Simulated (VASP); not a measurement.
**PtF2: single point with PBE**

PtF2:

```xyz
3
Lattice="1.7976 -2.4113 0.0000 1.7976 2.4113 0.0000 0.0000 0.0000 4.6893" Properties=species:S:1:pos:R:3 pbc="T T T"
Pt    1.7976    0.0000    1.3118
F     2.6670    0.0000    2.8171
F     0.9282    0.0000    2.8171
```

The cell was built from a structure type or drawn by symmetry, and may not be a known phase.

```
Program                : VASP 6.6.1
Task                   : single point
Functional             : PBE
Potentials or basis    : VASP PAW PBE potentials, release 64 (Pt, F)
Cutoff                 : 520 eV
k mesh                 : 6 × 6 × 4
Occupations            : gaussian, width 0.1 eV
Spin                   : no spin polarisation
Dipole correction      : no
Further INCAR settings : ALGO = Normal; EDIFF = 1e-07; NBANDS = 19
```

The pressure is 58.8 GPa, the largest force is 11.966 eV/Å and the band gap on the k mesh is zero (bands 12 and 13 overlap by 0.15 eV).

Forces in eV/Å, atoms in the order of the input:
```
Pt    0.000   0.000 -11.966
F     7.288   0.000   5.983
F    -7.288   0.000   5.983
```

Stress tensor (GPa, compression positive):
```
100.61   0.00   0.00
  0.00   9.08   0.00
  0.00   0.00  66.61
```

Levels at points of the mesh, in eV from the Fermi level:
```tsv
k point	band 9	band 10	band 11	band 12	band 13	band 14	band 15	band 16
(0.00, 0.00, 0.00)	-2.49	-1.72	-1.01	-0.90	0.02	1.75	10.65	11.81
(0.50, 0.00, 0.00)	-2.85	-1.61	-1.30	-0.11	0.22	2.76	4.29	11.28
(0.50, 0.50, 0.00)	-2.49	-0.41	-0.09	-0.04	1.32	4.61	5.07	10.01
(0.00, 0.00, 0.50)	-2.56	-1.88	-0.96	-0.07	0.43	1.50	7.54	13.46
(0.50, 0.00, 0.50)	-2.97	-1.59	-1.43	-0.31	0.05	3.67	4.79	11.25
(0.50, 0.50, 0.50)	-2.10	-0.28	-0.10	-0.08	1.03	3.96	5.67	10.65
```

Run time: 28 s on 1 thread of AMD EPYC 7R13 Processor (Zen 3), with other jobs on the host, peak memory 0.14 GiB.

Caveat: the k points lie up to 0.36 Å⁻¹ apart; spin-orbit coupling is left out, which moves the levels of the heavy elements; forces of over 1 eV/Å act on the atoms, so gaps and moduli don't describe the material at rest.
